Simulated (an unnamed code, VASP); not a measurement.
TlI2 in VASP and in the unnamed code

```
Tl I
1.0
    -2.72390    2.72390    4.73999
     2.72390   -2.72390    4.73999
     2.72390    2.72390   -4.73999
Tl I
1 2
Direct
  0.00000 0.00000 0.00000
  0.66444 0.66444 0.00000
  0.33556 0.33556 0.00000
```

Alike in both runs: functional PBE; k mesh 12 × 12 × 12; occupations gaussian, width 0.1 eV; no spin polarisation.

The unnamed code relaxed the structure, and its values are those at the end. VASP's run is a single point on that final structure, the one shown.

|  | VASP | unnamed code |
| --- | --- | --- |
| version | VASP 6.6.1 | unnamed code |
| potentials or method | VASP PAW PBE potentials, release 64 (Tl_d, I) | scalar-relativistic, plane waves, PAW |
| plane-wave cutoff (eV) | 520 | 420 |
| valence electrons in the cell | 27 | 47 |

|  | VASP | unnamed code | unnamed code less VASP |
| --- | --- | --- | --- |
| gap on the k mesh at the Fermi level (eV) | none | none | - |
| pressure (GPa) | 0.0 | 0.0 | +0.03 |
| rms of the force components (eV/Å) | 0.005 | 0.002 | -0.0023 |

A gap of «none» marks a metal or a gap that the smearing closes. VASP's potentials hold 27 valence electrons a cell and the unnamed code's 47, so a difference there can come from the potentials and not from the codes.

Spin-orbit coupling is off throughout.

How long it took:

|  | VASP | unnamed code |
| --- | --- | --- |
| wall time | not given | 223 s |
| run on | 1 core | 1 thread |
| processor | virtual AMD Turin | Arm Neoverse V1 |
| launch command | `mpirun -np 1 vasp_std > vasp.out` | `dft run input.yaml --threads 1 --pin off --max-ram 2560MiB --backend cpu --events-out ev --progress --plain --runs-dir out` |

Each run was timed once on a host shared with other jobs, which can slow it. The unnamed code's time covers its whole relaxation, of 6 steps. The unnamed code was a development build. These times show the scale of the cost.
